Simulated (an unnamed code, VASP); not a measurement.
**Mo in VASP and in the unnamed code**

File INCAR:

```
SYSTEM = Mo
PREC     = Accurate       ! precision mode
ENCUT    = 520            ! plane-wave cutoff, eV
EDIFF    = 1E-7           ! SCF threshold, eV
ISMEAR   = 0              ! smearing method
SIGMA    = 0.15           ! smearing width, eV
LREAL    = .FALSE.        ! projectors in reciprocal space
LASPH    = .TRUE.         ! aspherical terms in the spheres
NELM     = 60             ! most SCF steps
ALGO     = Fast           ! electronic algorithm
ISIF     = 2              ! what is computed and relaxed
LWAVE    = .FALSE.        ! write WAVECAR
LCHARG   = .TRUE.         ! write CHGCAR
GGA      = PS             ! functional
LELF     = .TRUE.         ! ELF
LVHAR    = .TRUE.       
NBANDS   = 13             ! bands
```

KPOINTS

```
regular mesh
0
G
  22 22 22
  0 0 0
```

File POSCAR:

```
Mo
1.0
   -1.7281000000      1.5710000000      1.5710000000
    1.7281000000     -1.5710000000      1.5710000000
    1.7281000000      1.5710000000     -1.5710000000
Mo
1
Direct
    0.0000000000      0.0000000000      0.0000000000
```

Input for the unnamed code:

```yaml
crystal:
  lattice:
    - [-1.7281, 1.571, 1.571]
    - [1.7281, -1.571, 1.571]
    - [1.7281, 1.571, -1.571]
  atoms:
    - { symbol: Mo, position: [0.0, 0.0, 0.0] }
basis:
  ecutwfc: 420
kpoints:
  mp_grid: { grid: [22, 22, 22] }
hamiltonian:
  xc: pbesol
scf:
  occupations: { method: gaussian, width: 0.15 }
output:
  forces: true
  stress: true
  eigenvalues: true
```

Change from the starting cell: strain +0.1000 x Voigt [1, 0, 0, 0, 0, 0], atoms carried along.

Alike in both runs: task single point; functional PBEsol; k mesh 22 × 22 × 22; occupations gaussian, width 0.15 eV; no spin polarisation.

|  | VASP | unnamed code |
| --- | --- | --- |
| version | VASP 6.6.1 | unnamed code |
| potentials or method | VASP PAW PBE potentials, release 64 (Mo_sv) | scalar-relativistic, plane waves, PAW |
| plane-wave cutoff (eV) | 520 | 420 |
| valence electrons in the cell | 14 | 14 |

```csv
,VASP,unnamed code,unnamed code less VASP
gap on the k mesh at the Fermi level (eV),none,none,-
pressure (GPa),-22.6,-22.9,-0.33
"traceless stress, the component that is largest in VASP (GPa)",-13.74,-13.74,-0.005
```

VASP's potentials were made for PBE, not for PBEsol. A gap of «none» marks a metal or a gap that the smearing closes.

How long it took:

|  | VASP | unnamed code |
| --- | --- | --- |
| wall time | not given | 6.7 s |
| run on | 1 core | 1 thread |
| processor | AMD EPYC 9R45 (Zen 5) | Intel Xeon at 2.7 GHz |
| launch command | `mpirun -np 1 vasp_std > vasp.out` | `dft run input.yaml --threads 1 --pin off --max-ram 2560MiB --backend cpu --events-out ev --progress --plain --runs-dir out` |

Each time is that of a single run on a shared host, so it is rough. A run may also have computed things that aren't shown. The unnamed code was a development build. These times show the scale of the cost.
